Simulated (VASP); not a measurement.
# Cr (Im-3m) in VASP: a series of runs

The runs below take Cr through single point, with PBE.

All numbers are computed with VASP 6.6.1; they aren't measurements. Logs are shortened: lines on timing, memory, paths and dates and some standing lists are left out, and cuts for length are marked.

## Step 1: The cell of the first run

Symmetry: Im-3m, No. 229, cubic system. The conventional cell has a = 2.849 Å, b = 2.849 Å, c = 2.849 Å, α = 90.00°, β = 90.00°, γ = 90.00°. Within 3.3 Å of Cr (site symmetry m-3m) lie 14 Cr at 2.47 to 2.85 Å.

## Step 2: Single point, PBE

Input file INCAR:

```
ALGO     = Normal         # electronic algorithm
EDIFF    = 1E-6           # SCF threshold, eV
ENCUT    = 520            # plane-wave cutoff, eV
GGA      = PE             # functional
ISIF     = 2              # what is computed and relaxed
ISMEAR   = -1             # smearing method
LASPH    = True           # aspherical terms in the spheres
LCHARG   = True           # write CHGCAR
LELF     = True           # ELF
LREAL    = False          # projectors in reciprocal space
LVHAR    = True         
LWAVE    = False          # write WAVECAR
NBANDS   = 12             # bands
NELM     = 100            # most SCF steps
PREC     = Accurate       # precision mode
SIGMA    = 0.3            # smearing width, eV
```

Input file KPOINTS:

```
k-points
0
Gamma
  15 15 15
```

Input file POSCAR:

```
Cr
1.0
   -1.4243177237      1.4243177237      1.4243177237
    1.4243177237     -1.4243177237      1.4243177237
    1.4243177237      1.4243177237     -1.4243177237
Cr
1
Direct
    0.0000000000      0.0000000000      0.0000000000
```

Potentials or basis: VASP PAW PBE potentials, release 64 (Cr_pv).

Command:

```console
$ cat potpaw_PBE.64/Cr_pv/POTCAR > POTCAR
$ mpirun -np 1 vasp_std > vasp.out
```

OUTCAR:

```text
EDIFF = 1E-6
   ENCUT = 520
   GGA = PE
   ISIF = 2
   ISMEAR = -1
   LASPH = True
   LREAL = False
   NELM = 100
   PREC = Accurate

 ion  position               nearest neighbor table
   1  0.000  0.000  0.000-

  LATTYP: Found a body centered cubic cell.
 ALAT       =     2.8486354474

  Lattice vectors:

 A1 = (  -1.4243177237,   1.4243177237,   1.4243177237)
 A2 = (   1.4243177237,  -1.4243177237,   1.4243177237)
 A3 = (   1.4243177237,   1.4243177237,  -1.4243177237)

Analysis of symmetry for initial positions (statically):
=====================================================================
 Subroutine PRICEL returns:
 Original cell was already a primitive cell.

 Routine SETGRP: Setting up the symmetry group for a
 body centered cubic supercell.

 Subroutine GETGRP returns: Found 48 space group operations
 (whereof 48 operations were pure point group operations)
 out of a pool of 48 trial point group operations.

The static configuration has the point symmetry O_h .

Analysis of symmetry for dynamics (positions and initial velocities):
=====================================================================
 Subroutine PRICEL returns:
 Original cell was already a primitive cell.

 Routine SETGRP: Setting up the symmetry group for a
 body centered cubic supercell.

 Subroutine GETGRP returns: Found 48 space group operations
 (whereof 48 operations were pure point group operations)
 out of a pool of 48 trial point group operations.

The dynamic configuration has the point symmetry O_h .

 Subroutine INISYM returns: Found 48 space group operations
 (whereof 48 operations are pure point group operations),
 and found     1 'primitive' translations

----------------------------------------------------------------------------------------

                                     Primitive cell

  volume of cell :      11.5579

  direct lattice vectors                    reciprocal lattice vectors
    -1.424317724  1.424317724  1.424317724     0.000000000  0.351045270  0.351045270
     1.424317724 -1.424317724  1.424317724     0.351045270  0.000000000  0.351045270
     1.424317724  1.424317724 -1.424317724     0.351045270  0.351045270  0.000000000

  length of vectors
     2.466990664  2.466990664  2.466990664     0.496452982  0.496452982  0.496452982

  position of ions in fractional coordinates (direct lattice)
     0.000000000  0.000000000  0.000000000

  ion indices of the primitive-cell ions
   primitive index   ion index
                 1           1

----------------------------------------------------------------------------------------

 KPOINTS: k-points

Automatic generation of k-mesh.
 Grid dimensions read from file:
 generate k-points for:   15   15   15

 Generating k-lattice:

  Cartesian coordinates                     Fractional coordinates (reciprocal lattice)
     0.000000000  0.023403018  0.023403018     0.066666667  0.000000000  0.000000000
     0.023403018  0.000000000  0.023403018     0.000000000  0.066666667  0.000000000
     0.023403018  0.023403018  0.000000000     0.000000000  0.000000000  0.066666667

  Length of vectors
     0.033096865  0.033096865  0.033096865

  Shift w.r.t. Gamma in fractional coordinates (k-lattice)
     0.000000000  0.000000000  0.000000000

 Subroutine IBZKPT returns following result:
 ===========================================

 Found    120 irreducible k-points:

 Following reciprocal coordinates:
            Coordinates               Weight
  0.000000  0.000000  0.000000      1.000000
  0.066667  0.000000  0.000000     12.000000
  0.133333  0.000000  0.000000     12.000000
  0.200000  0.000000  0.000000     12.000000
  0.266667  0.000000  0.000000     12.000000
  0.333333  0.000000  0.000000     12.000000
[... 16 lines left out ...]
  0.333333  0.200000 -0.000000     48.000000
  0.400000  0.200000  0.000000     24.000000
 [... further k-points ...]
   k-points           NKPTS =    120   k-points in BZ     NKDIM =    120   number of bands    NBANDS=     12
   number of dos      NEDOS =    301   number of ions     NIONS =      1
   total plane-waves  NPLWV =   5832
   dimension x,y,z NGX =    18 NGY =   18 NGZ =   18
   dimension x,y,z NGXF=    36 NGYF=   36 NGZF=   36
   ions per type =               1
   NGX,Y,Z   is equivalent  to a cutoff of  12.13, 12.13, 12.13 a.u.
   NGXF,Y,Z  is equivalent  to a cutoff of  24.26, 24.26, 24.26 a.u.
 SYSTEM =  unknown system
   PREC   = accura    normal or accurate (medium, high low for compatibility)
   ISTART =      0    job   : 0-new  1-cont  2-samecut
   ICHARG =      2    charge: 1-file 2-atom 10-const
   ISPIN  =      1    spin polarized calculation?
   LNONCOLLINEAR =      F non collinear calculations
   LSORBIT =      F    spin-orbit coupling
   LASPH  =      T    aspherical Exc in radial PAW
   ENCUT  =  520.0 eV  38.22 Ry    6.18 a.u.   4.59  4.59  4.59*2*pi/ulx,y,z
   NELM   =    100;   NELMIN=  2; NELMDL= -5     # of ELM steps
   EDIFF  = 0.1E-05   stopping-criterion for ELM
   LREAL  =      F    real-space projection
   EDIFFG = 0.1E-04   stopping-criterion for IOM
   NSW    =      0    number of steps for IOM
   IBRION =     -1    ionic relax: 0-MD 1-quasi-New 2-CG
   NFREE  =      0    steps in history (QN), initial steepest desc. (CG)
   ISIF   =      2    stress and relaxation
   ISYM   =      2    0-nonsym 1-usesym 2-fastsym
   POTIM  = 0.5000    time-step for ionic-motion
   TEBEG  =    0.0;   TEEND  =   0.0 temperature during run
   PSTRESS=    0.0 pullay stress
   NELECT =      12.0000    total number of electrons
   NUPDOWN=      -1.0000    fix difference up-down
   EMIN   =  10.00;   EMAX   =-10.00  energy-range for DOS
   EFERMI =   0.00;   METHOD = LEGACY
   ISMEAR =    -1;   SIGMA  =   0.30  broadening in eV -4-tet -1-fermi 0-gaus
   EFERMI_NEDOS =   21; number of points for ismear=-14 and -15
   IALGO  =     38    algorithm
   IMIX   =      4    mixing-type and parameters
     AMIX     =   0.40;   BMIX     =  1.00
     AMIX_MAG =   1.60;   BMIX_MAG =  1.00
  volume/ion in A,a.u.               =      11.56        78.00
  Fermi-wavevector in a.u.,A,eV,Ry     =   1.657709  3.132616 37.388811  2.748000
  Thomas-Fermi vector in A             =   2.745415
   LORBIT       =      0    0 simple, 1 ext, 2 COOP (PROOUT), +10 PAW based schemes
   GGA     = PE    functional components
   LHFCALC =     F    Hartree Fock is set to
   AEXX    =    0.0000 exact exchange contribution
   IVDW    =     0    specifies the selected vdW correction
   LEPSILON=     F    determine dielectric tensor
   LRPA    =     F    only Hartree local field effects (RPA)
 non-spin polarized calculation
  energy-cutoff  :      520.00
  volume of cell :       11.56
 maximum number of plane-waves:       324
   NGX =  9   NGY =  9   NGZ =  9

 number of electron      11.9999993 magnetization

 Free energy of the ion-electron system (eV)
  ---------------------------------------------------
  ext. energy  EPLUGINS =         0.00000000
  ---------------------------------------------------
  free energy    TOTEN  =        -9.64502271 eV

  energy without entropy =       -9.34166094  energy(sigma->0) =       -9.49334183

 E-fermi :  10.9017     XC(G=0): -13.6639

 val. band max:       10.8976056576   @ k =  -0.2667   0.3333   0.2000
 cond. band min:      10.9054480974   @ k =  -0.4667  -0.4667   0.2667
 fundamental gap:      0.0078424398
 Fermi energy:        10.9017167098

 k-point     1 :       0.0000    0.0000    0.0000
  band No.  band energies     occupation
      1     -31.6959      2.00000
      2     -31.6958      2.00000
      3     -31.6958      2.00000
      4       3.1117      2.00000
      5      10.1020      1.86993
      6      10.1020      1.86993
      7      10.1020      1.86993
      8      12.1588      0.02983
      9      12.1588      0.02983
     10      18.1618      0.00000
     11      33.2573      0.00000
     12      33.2573      0.00000

 k-point     2 :       0.0667    0.0000    0.0000
  band No.  band energies     occupation
      1     -31.7373      2.00000
      2     -31.7085      2.00000
      3     -31.6961      2.00000
      4       3.3068      2.00000
      5      10.0263      1.89746
      6      10.0888      1.87519
      7      10.2343      1.80489
      8      12.0745      0.03932
      9      12.1641      0.02931
     10      18.1617      0.00000
     11      32.8024      0.00000
     12      33.1986      0.00000

 k-point     3 :       0.1333    0.0000    0.0000
  band No.  band energies     occupation
      1     -31.8536      2.00000
      2     -31.7443      2.00000
      3     -31.6968      2.00000
      4       3.8679      2.00000
      5       9.8172      1.94758
      6      10.0201      1.89944
      7      10.6186      1.43969
      8      11.9005      0.06915
      9      12.1836      0.02750
     10      18.1616      0.00000
     11      31.5184      0.00000
     12      32.8241      0.00000
[... 286 lines left out ...]
 k-point    23 :       0.3333    0.2000   -0.0000
  band No.  band energies     occupation
      1     -32.4840      2.00000
      2     -32.0890      2.00000
      3     -31.7853      2.00000
      4       7.4713      1.99998
      5       8.6576      1.99887
      6       9.7200      1.96181
      7      12.0474      0.04295
      8      12.7025      0.00493
      9      16.0021      0.00000
     10      18.1577      0.00000
     11      21.8506      0.00000
     12      25.0939      0.00000

 k-point    24 :       0.4000    0.2000    0.0000
  band No.  band energies     occupation
      1     -32.4987      2.00000
      2     -32.1140      2.00000
      3     -31.7870      2.00000
      4       7.4518      1.99998
      5       8.6484      1.99891
      6       9.8685      1.93810
      7      12.1096      0.03505
      8      12.7533      0.00417
      9      16.7038      0.00000
     10      18.1548      0.00000
     11      20.8299      0.00000
     12      24.8790      0.00000

 [... further k-points ...]
[... 5 lines left out ...]
  --------------------------------------------------------------------------------------
  -------------------------------------------------------------------------------------
  Total        0.1386434      0.1386434      0.1386434      0.0000000      0.0000000     -0.0000000
  in kB       19.2189308     19.2189308     19.2189308      0.0000000      0.0000000     -0.0000000
  external PRESSURE =      19.2189308 kB  Pullay stress =       0.0000000 kB

 VOLUME and BASIS-vectors are now :
 -----------------------------------------------------------------------------
  energy-cutoff  :      520.00
  volume of cell :       11.56
      direct lattice vectors                 reciprocal lattice vectors
    -1.424317724  1.424317724  1.424317724     0.000000000  0.351045270  0.351045270
     1.424317724 -1.424317724  1.424317724     0.351045270  0.000000000  0.351045270
     1.424317724  1.424317724 -1.424317724     0.351045270  0.351045270  0.000000000

 POSITION                                       TOTAL-FORCE (eV/Angst)
 -----------------------------------------------------------------------------------
      0.00000      0.00000      0.00000         0.000000     -0.000000      0.000000
 -----------------------------------------------------------------------------------
    total drift:                                0.000000      0.000000      0.000000

  FREE ENERGIE OF THE ION-ELECTRON SYSTEM (eV)
  ---------------------------------------------------
  free  energy   TOTEN  =        -9.6450227110 eV

  energy  without entropy=       -9.3416609445  energy(sigma->0) =       -9.49334183
```

Wall time 8.6 s (1 thread of Intel Xeon 6975P-C, shared host); peak memory 0.13 GiB.

Results:

- Free energy: -9.6450 eV
- Pressure: 1.9 GPa
- Band gap on the k mesh: zero (band 6 reaches 13.34 eV, above the bottom of band 7 at 10.10 eV)

Levels at points of the mesh, in eV from the Fermi level:
```
           k point  band 2  band 3  band 4  band 5  band 6  band 7  band 8  band 9  band 10  band 11
(0.00, 0.00, 0.00)  -42.60  -42.60   -7.79   -0.80   -0.80   -0.80    1.26    1.26     7.26    22.36
```

Caveat: the run has no spin polarisation. Spin polarisation is off, so any magnetic state and its effect on volume and gap are missing.

(Continued in part 2 of 2.)
